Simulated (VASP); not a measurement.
# BH2N in VASP: single point with PBE+D3(BJ)

Aim: the single point of BH2N with PBE+D3(BJ).

Program: VASP 6.6.1. These are calculated values, not measurements. Logs are shortened: lines on timing, memory, paths and dates and some standing lists are left out, and cuts for length are marked.

### 1 The cell of the first run

The cell holds a slab with vacuum, 8 atoms: a = 2.583 Å, b = 2.583 Å, c = 22.996 Å, α = 90.00°, β = 90.00°, γ = 120.00°.

### 2 Single point, PBE+D3(BJ)

Contents of INCAR:

```
SYSTEM = BH2N
PREC = Accurate
ENCUT = 520
EDIFF = 1E-6
ISMEAR = 0
SIGMA = 0.05
LREAL = .False.
LASPH = .True.
NELM = 120
ALGO = Normal
ISIF = 2
LWAVE = .False.
LCHARG = .False.
LDIPOL = .True.
IDIPOL = 3
DIPOL = 0.5 0.5 0.383
GGA = PE
IVDW = 12
NBANDS = 20
GGA_COMPAT = .False.
NELMDL = -8
```

Contents of KPOINTS:

```
regular mesh
0
Gamma
  12 12 1
  0 0 0
```

Contents of POSCAR:

```
BH2N
1.0
    2.5834822261      0.0000000000      0.0000000000
   -1.2917411130      2.2373612380      0.0000000000
    0.0000000000      0.0000000000     22.9959000448
B N H
2 2 4
Direct
    0.3333333333      0.6666666667      0.2631038436
    0.0000000000      1.0000000000      0.5217564735
    0.6666666667      0.3333333333      0.2406565868
    0.3333333333      0.6666666667      0.4993092167
    0.3333333333      0.6666666667      0.3151844463
    0.6666666667      0.3333333333      0.1956870569
    0.0000000000      1.0000000000      0.5738370761
    0.3333333333      0.6666666667      0.4543396867
```

Potentials or basis: VASP PAW PBE potentials, release 64 (B, N, H).

On the command line:

```sh
cat potpaw_PBE.64/B/POTCAR potpaw_PBE.64/N/POTCAR potpaw_PBE.64/H/POTCAR > POTCAR
mpirun -np 1 vasp_std > vasp.out
```

OUTCAR:

```text
SYSTEM = BH2N
   PREC = Accurate
   ENCUT = 520
   EDIFF = 1E-6
   ISMEAR = 0
   LREAL = .False.
   LASPH = .True.
   NELM = 120
   ISIF = 2
   GGA = PE
   IVDW = 12
   NELMDL = -8
 IVDW          = 12

 ion  position               nearest neighbor table
   1  0.333  0.667  0.263-   5 1.20   3 1.58   3 1.58   3 1.58
   2  0.000  0.000  0.522-   7 1.20   4 1.58   4 1.58   4 1.58
   3  0.667  0.333  0.241-   6 1.03   1 1.58   1 1.58   1 1.58
   4  0.333  0.667  0.499-   8 1.03   2 1.58   2 1.58   2 1.58
   5  0.333  0.667  0.315-   1 1.20
   6  0.667  0.333  0.196-   3 1.03
   7  0.000  0.000  0.574-   2 1.20
   8  0.333  0.667  0.454-   4 1.03

  LATTYP: Found a hexagonal cell.
 ALAT       =     2.5834822261
 C/A-ratio  =     8.9011257025

  Lattice vectors:

 A1 = (   2.5834822261,   0.0000000000,   0.0000000000)
 A2 = (  -1.2917411130,   2.2373612380,   0.0000000000)
 A3 = (   0.0000000000,   0.0000000000,  22.9959000448)

Analysis of symmetry for initial positions (statically):
=====================================================================
 Subroutine PRICEL returns:
 Original cell was already a primitive cell.

 Routine SETGRP: Setting up the symmetry group for a
 hexagonal supercell.

 Subroutine GETGRP returns: Found  6 space group operations
 (whereof  6 operations were pure point group operations)
 out of a pool of 24 trial point group operations.

The static configuration has the point symmetry C_3v.

Analysis of symmetry for dynamics (positions and initial velocities):
=====================================================================
 Subroutine PRICEL returns:
 Original cell was already a primitive cell.

 Routine SETGRP: Setting up the symmetry group for a
 hexagonal supercell.

 Subroutine GETGRP returns: Found  6 space group operations
 (whereof  6 operations were pure point group operations)
 out of a pool of 24 trial point group operations.

The dynamic configuration has the point symmetry C_3v.

 Subroutine INISYM returns: Found  6 space group operations
 (whereof  6 operations are pure point group operations),
 and found     1 'primitive' translations

----------------------------------------------------------------------------------------

                                     Primitive cell

  volume of cell :     132.9205

  direct lattice vectors                    reciprocal lattice vectors
     2.583482226  0.000000000  0.000000000     0.387074465  0.223477546  0.000000000
    -1.291741113  2.237361238  0.000000000     0.000000000  0.446955093  0.000000000
     0.000000000  0.000000000 22.995900045     0.000000000  0.000000000  0.043486013

  length of vectors
     2.583482226  2.583482226 22.995900045     0.446955093  0.446955093  0.043486013

  position of ions in fractional coordinates (direct lattice)
     0.333333333  0.666666667  0.263103844
     0.000000000  0.000000000  0.521756473
     0.666666667  0.333333333  0.240656587
     0.333333333  0.666666667  0.499309217
     0.333333333  0.666666667  0.315184446
     0.666666667  0.333333333  0.195687057
     0.000000000  0.000000000  0.573837076
     0.333333333  0.666666667  0.454339687

  ion indices of the primitive-cell ions
   primitive index   ion index
                 1           1
                 2           2
                 3           3
                 4           4
                 5           5
                 6           6
                 7           7
                 8           8

----------------------------------------------------------------------------------------

 KPOINTS: regular mesh

Automatic generation of k-mesh.
 Grid dimensions read from file:
 generate k-points for:   12   12    1

 Generating k-lattice:

  Cartesian coordinates                     Fractional coordinates (reciprocal lattice)
     0.032256205  0.018623129  0.000000000     0.083333333 -0.000000000  0.000000000
     0.000000000  0.037246258  0.000000000     0.000000000  0.083333333  0.000000000
     0.000000000  0.000000000  0.043486013     0.000000000  0.000000000  1.000000000

  Length of vectors
     0.037246258  0.037246258  0.043486013

  Shift w.r.t. Gamma in fractional coordinates (k-lattice)
     0.000000000  0.000000000  0.000000000

 Subroutine IBZKPT returns following result:
 ===========================================

 Found     19 irreducible k-points:

 Following reciprocal coordinates:
            Coordinates               Weight
  0.000000  0.000000  0.000000      1.000000
  0.083333 -0.000000  0.000000      6.000000
  0.166667 -0.000000  0.000000      6.000000
  0.250000 -0.000000  0.000000      6.000000
  0.333333 -0.000000  0.000000      6.000000
  0.416667 -0.000000  0.000000      6.000000
[... 11 lines left out ...]
  0.333333  0.250000  0.000000     12.000000
  0.333333  0.333333  0.000000      2.000000
   k-points           NKPTS =     19   k-points in BZ     NKDIM =     19   number of bands    NBANDS=     20
   number of dos      NEDOS =    301   number of ions     NIONS =      8
   total plane-waves  NPLWV =  72000
   dimension x,y,z NGX =    20 NGY =   20 NGZ =  180
   dimension x,y,z NGXF=    40 NGYF=   40 NGZF=  360
   ions per type =               2   2   4
   NGX,Y,Z   is equivalent  to a cutoff of  12.87, 12.87, 13.01 a.u.
   NGXF,Y,Z  is equivalent  to a cutoff of  25.74, 25.74, 26.03 a.u.
 SYSTEM =  BH2N
   PREC   = accura    normal or accurate (medium, high low for compatibility)
   ISTART =      0    job   : 0-new  1-cont  2-samecut
   ICHARG =      2    charge: 1-file 2-atom 10-const
   ISPIN  =      1    spin polarized calculation?
   LNONCOLLINEAR =      F non collinear calculations
   LSORBIT =      F    spin-orbit coupling
   LASPH  =      T    aspherical Exc in radial PAW
   ENCUT  =  520.0 eV  38.22 Ry    6.18 a.u.   4.80  4.80 42.76*2*pi/ulx,y,z
   NELM   =    120;   NELMIN=  2; NELMDL= -8     # of ELM steps
   EDIFF  = 0.1E-05   stopping-criterion for ELM
   LREAL  =      F    real-space projection
   EDIFFG = 0.1E-04   stopping-criterion for IOM
   NSW    =      0    number of steps for IOM
   IBRION =     -1    ionic relax: 0-MD 1-quasi-New 2-CG
   NFREE  =      0    steps in history (QN), initial steepest desc. (CG)
   ISIF   =      2    stress and relaxation
   ISYM   =      2    0-nonsym 1-usesym 2-fastsym
   POTIM  = 0.5000    time-step for ionic-motion
   TEBEG  =    0.0;   TEEND  =   0.0 temperature during run
   PSTRESS=    0.0 pullay stress
   NELECT =      20.0000    total number of electrons
   NUPDOWN=      -1.0000    fix difference up-down
   EMIN   =  10.00;   EMAX   =-10.00  energy-range for DOS
   EFERMI =   0.00;   METHOD = LEGACY
   ISMEAR =     0;   SIGMA  =   0.05  broadening in eV -4-tet -1-fermi 0-gaus
   EFERMI_NEDOS =   21; number of points for ismear=-14 and -15
   IALGO  =     38    algorithm
   IMIX   =      4    mixing-type and parameters
     AMIX     =   0.40;   BMIX     =  1.00
     AMIX_MAG =   1.60;   BMIX_MAG =  1.00
  volume/ion in A,a.u.               =      16.62       112.12
  Fermi-wavevector in a.u.,A,eV,Ry     =   0.870738  1.645456 10.315729  0.758185
  Thomas-Fermi vector in A             =   1.989746
   LORBIT       =      0    0 simple, 1 ext, 2 COOP (PROOUT), +10 PAW based schemes
   GGA     = PE    functional components
   LHFCALC =     F    Hartree Fock is set to
   AEXX    =    0.0000 exact exchange contribution
   IVDW    =    12    specifies the selected vdW correction
   LEPSILON=     F    determine dielectric tensor
   LRPA    =     F    only Hartree local field effects (RPA)
 non-spin polarized calculation
 Gauss-broadening in eV      SIGMA  =   0.05
  energy-cutoff  :      520.00
  volume of cell :      132.92
 maximum number of plane-waves:      3608
 NGX is ok and might be reduce to    20
   NGX =  9   NGY =  9   NGZ = 85

 dipolmoment           0.000000      0.000000     -0.000011 electrons x Angstroem

 number of electron      20.0000000 magnetization

 dipolmoment           0.000000      0.000000      0.219651 electrons x Angstroem

 Free energy of the ion-electron system (eV)
  ---------------------------------------------------
  ext. energy  EPLUGINS =         0.00000000
  ---------------------------------------------------
  free energy    TOTEN  =       -47.91415956 eV

  energy without entropy =      -47.91362738  energy(sigma->0) =      -47.91389347

 E-fermi :  -2.0243     XC(G=0):  -4.5407

 val. band max:       -2.1232032178   @ k =   0.0000   0.0000   0.0000
 cond. band min:      -2.0191614376   @ k =   0.0000   0.0000   0.0000
 fundamental gap:      0.1040417802
 Fermi energy:        -2.0242912667

 k-point     1 :       0.0000    0.0000    0.0000
  band No.  band energies     occupation
      1     -22.6999      2.00000
      2     -19.5412      2.00000
      3     -13.4364      2.00000
      4     -10.2236      2.00000
      5      -6.9577      2.00000
      6      -5.1700      2.00000
[... 12 lines left out ...]
     19       6.1400      0.00000
     20       6.5305      0.00000

 k-point     2 :       0.0833   -0.0000    0.0000
  band No.  band energies     occupation
      1     -22.5721      2.00000
      2     -19.4136      2.00000
      3     -13.3142      2.00000
      4     -10.1024      2.00000
      5      -6.8713      2.00000
      6      -5.7868      2.00000
[... 12 lines left out ...]
     19       6.4959      0.00000
     20       6.6916      0.00000

 k-point     3 :       0.1667   -0.0000    0.0000
  band No.  band energies     occupation
      1     -22.1983      2.00000
      2     -19.0401      2.00000
      3     -12.9636      2.00000
      4      -9.7546      2.00000
      5      -7.3376      2.00000
      6      -6.5671      2.00000
[... 12 lines left out ...]
     19       7.3792      0.00000
     20       7.4513      0.00000

 k-point     4 :       0.2500   -0.0000    0.0000
  band No.  band energies     occupation
      1     -21.6130      2.00000
      2     -18.4555      2.00000
      3     -12.4473      2.00000
      4      -9.2436      2.00000
      5      -9.1032      2.00000
      6      -6.5097      2.00000
[... 12 lines left out ...]
     19       8.0408      0.00000
     20       8.3677      0.00000

 k-point     5 :       0.3333   -0.0000    0.0000
  band No.  band energies     occupation
      1     -20.8973      2.00000
      2     -17.7409      2.00000
      3     -12.0028      2.00000
      4     -10.6348      2.00000
      5      -8.8112      2.00000
      6      -7.4683      2.00000
[... 12 lines left out ...]
     19       8.1206      0.00000
     20       8.4827      0.00000
[... 238 lines left out ...]
      6      -9.0623      2.00000
[... 12 lines left out ...]
     19       8.4298      0.00000
     20       8.8085      0.00000

 k-point    17 :       0.2500    0.2500    0.0000
  band No.  band energies     occupation
      1     -20.0256      2.00000
      2     -16.8709      2.00000
      3     -11.8861      2.00000
      4     -10.5417      2.00000
      5      -9.5486      2.00000
      6      -8.7128      2.00000
[... 12 lines left out ...]
     19       8.5041      0.00000
     20       9.2249      0.00000

 k-point    18 :       0.3333    0.2500    0.0000
  band No.  band energies     occupation
      1     -19.6265      2.00000
      2     -16.4728      2.00000
      3     -12.0755      2.00000
      4     -10.5089      2.00000
      5     -10.1068      2.00000
      6      -8.9073      2.00000
[... 12 lines left out ...]
     19       8.9987      0.00000
     20       9.2517      0.00000

 k-point    19 :       0.3333    0.3333    0.0000
  band No.  band energies     occupation
      1     -19.4800      2.00000
      2     -16.3266      2.00000
      3     -11.6859      2.00000
      4     -11.0895      2.00000
      5     -10.2445      2.00000
      6      -8.5175      2.00000
[... 12 lines left out ...]
     19       9.0144      0.00000
     20       9.1623      0.00000

------------------------ aborting loop because EDIFF is reached ----------------------------------------

 vacuum level on the upper side and lower side of the slab       (xc-potential included)         3.053        -3.768

 Edisp (eV)   -0.57935

 E8    (eV) :    -0.1589

  FORCE on cell =-STRESS in cart. coord.  units (eV):
  Direction    XX          YY          ZZ          XY          YZ          ZX
  --------------------------------------------------------------------------------------
  -------------------------------------------------------------------------------------
  Total      -0.21356    -0.21356    -0.10883    -0.00000     0.00000    -0.00000
  in kB      -2.57419    -2.57419    -1.31178    -0.00000     0.00000    -0.00000
  external pressure =       -2.15 kB  Pullay stress =        0.00 kB

 VOLUME and BASIS-vectors are now :
 -----------------------------------------------------------------------------
  energy-cutoff  :      520.00
  volume of cell :      132.92
      direct lattice vectors                 reciprocal lattice vectors
     2.583482226  0.000000000  0.000000000     0.387074465  0.223477546  0.000000000
    -1.291741113  2.237361238  0.000000000     0.000000000  0.446955093  0.000000000
     0.000000000  0.000000000 22.995900045     0.000000000  0.000000000  0.043486013

 POSITION                                       TOTAL-FORCE (eV/Angst)
 -----------------------------------------------------------------------------------
     -0.00000      1.49157      6.05031        -0.000000      0.000000     -0.069294
      0.00000      0.00000     11.99826         0.000000     -0.000000      0.117302
      1.29174      0.74579      5.53411         0.000000     -0.000000      0.023503
     -0.00000      1.49157     11.48206         0.000000     -0.000000     -0.141685
     -0.00000      1.49157      7.24795        -0.000000      0.000000      0.068878
      1.29174      0.74579      4.50000        -0.000000     -0.000000      0.009507
      0.00000      0.00000     13.19590        -0.000000     -0.000000      0.003683
     -0.00000      1.49157     10.44795         0.000000     -0.000000     -0.011893
 -----------------------------------------------------------------------------------
    total drift:                                0.000000     -0.000000      0.000423

  FREE ENERGIE OF THE ION-ELECTRON SYSTEM (eV)
  ---------------------------------------------------
  free  energy   TOTEN  =       -48.4935048489 eV

  energy  without entropy=      -48.4929726665  energy(sigma->0) =      -48.49323876

 vacuum level on the upper side and lower side of the slab         5.941        -1.050
```

Wall time 59 s (1 thread of Intel Xeon (Emerald Rapids), shared host); peak memory 0.27 GiB.

What came out:

```
Free energy                : -48.4935 eV
Largest force              : 0.142 eV/Å
Band gap on the k mesh     : zero (filled and empty bands touch)
Dispersion energy per atom : -0.072 eV
```

Forces in eV/Å, atoms in the order of the input:
```
B    0.000  0.000 -0.069
B    0.000  0.000  0.117
N    0.000  0.000  0.024
N    0.000  0.000 -0.142
H    0.000  0.000  0.069
H    0.000  0.000  0.010
H    0.000  0.000  0.004
H    0.000  0.000 -0.012
```

The gap in the log of VASP goes by the Fermi energy; the results here count the filled bands.